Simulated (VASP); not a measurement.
Write the native input for VASP 6.6.1 that does the following.

```
Task                   : single point
Functional             : PBEsol
Potentials or basis    : VASP PAW PBE potentials, release 64 (Ti_sv, O)
Cutoff                 : 520 eV
k mesh                 : 2 × 2 × 2, shifted
Occupations            : gaussian, width 0.02 eV
Spin                   : collinear spin
Starting moments       : [0.0, 0.0, 0.0, 0.0, 0.0, 0.0, 0.0, 0.0, 0.0, 0.333, 0.0, 0.333, 0.0, 0.0, 0.0, 0.0, 0.0, 0.0, 0.333, 0.0, 0.333, 0.0, 0.0, 0.333, 0.333, 0.0, 0.0, 0.0, 0.0] μB
Dipole correction      : no
Further INCAR settings : LREAL = Auto; ALGO = Normal; EDIFF = 1e-06; NBANDS = 138
```

The structure of Ti9O20 (a cell with a defect) lies in POSCAR:

```
Ti9O20
1.0
   -5.6531885842      1.8843961947     -4.7791519191
   -1.8843961947     -5.6531885842      4.7791519191
    1.8843961947      5.6531885842      4.7791519191
Ti O
9 20
Direct
   -0.0039001295     -0.0059310154     -0.0014296094
    0.8097888555      0.2049068147      0.6021420723
    0.5933374865      0.4020340152      0.1938868661
    0.1990765821      0.7995568814      0.4033284730
    0.6974761550      0.5580172364      0.6636077410
    0.3087752827      0.9420830318      0.8473351270
    0.1043222827      0.1658326809      0.4579225442
    0.9004640972      0.3500157771      0.0503674370
    0.4959478362      0.7361331492      0.2353207503
    0.7123737178      0.7577185279      0.8590162341
    0.3015070195      0.1635141949      0.0626759552
    0.0845627224      0.3558526832      0.6340072119
    0.9019388875      0.5565083049      0.2636079913
    0.4984484630      0.9649445359      0.4644237311
    0.6058543663      0.6106300566      0.4208124729
    0.1882604420      0.0136360340      0.6069902123
    0.9924828104      0.2036758257      0.2036211331
    0.8125036969      0.4158633146      0.8140256273
    0.4044213748      0.8534635347      0.0543554960
    0.6957138900      0.3311043886      0.4345848759
    0.3197034798      0.7669656119      0.6477346965
    0.0994213725      0.9378016383      0.2368254775
    0.9025251206      0.1425020706      0.8412312579
    0.4946878722      0.5397161575      0.0497901834
    0.4032259863      0.3465620174      0.5550080289
    1.0116386848      0.7909990127      0.7884145745
    0.7935528013      0.9780447925      0.3889465442
    0.5992186771      0.1973113875      0.9841689639
    0.2011445340      0.5901253395      0.1960789385
```

The input as run:

INCAR

```
ALGO = Normal ; EDIFF = 1E-6
ENCUT = 520 ; GGA = PS
ISIF = 2 ; ISMEAR = 0
ISPIN = 2 ; LASPH = T
LCHARG = F ; LMAXMIX = 4
LORBIT = 11 ; LREAL = Auto
LUSENCCL = F ; LWAVE = F
MAGMOM = 0 0 0 0 0 0 0 0 0 0.333 0 0.333 0 0 0 0 0 0 0.333 0 0.333 0 0 0.333 0.333 0 0 0 0 ; NBANDS = 138
NELM = 150 ; PREC = Accurate
SIGMA = 0.02
```

KPOINTS

```
Automatic mesh
0
Gamma
  2 2 2
  0.5 0.5 0.5
```

Potentials or basis: VASP PAW PBE potentials, release 64 (Ti_sv, O).

The run is started by

```sh
$ cat potpaw_PBE.64/Ti_sv/POTCAR potpaw_PBE.64/O/POTCAR > POTCAR
$ mpirun -np 1 vasp_std > vasp.out
```

Results of the run:

| Item | Value |
| --- | --- |
| Pressure | 2.0 GPa |
| Largest force | 0.116 eV/Å |
| Band gap on the k mesh | zero (filled and empty bands overlap) |
| Net moment | 4.00 μB per cell |
| Site moments | Ti -0.04, -0.06, -0.05, -0.07, -0.02 (each value once); O +0.12, +0.20, +0.18, +0.07, +0.35, +0.16, +0.23, +0.11, +0.38, +0.32, +0.22, +0.19, +0.08, +0.37, +0.09, +0.10 (each value once) μB |
| Valence electrons inside the program's atomic spheres | Ti 10.36, 10.37, 10.40, 10.39, 10.34 (each value once); O 4.99, 5.01, 4.97, 5.04, 5.02, 5.00, 5.05, 4.96 (each value once) |

Caveat: the k points lie up to 0.50 Å⁻¹ apart; the PAW data sets were made with another functional, which shifts forces and pressure a little; semilocal functionals often make such compounds metallic where correlation or magnetic order opens a gap, which also shifts bond lengths.

Run time: 3 min on 1 × NVIDIA H100 80GB with 1 thread of AMD EPYC 7R13 Processor (Zen 3), with other jobs on the host, peak memory 1.6 GiB.
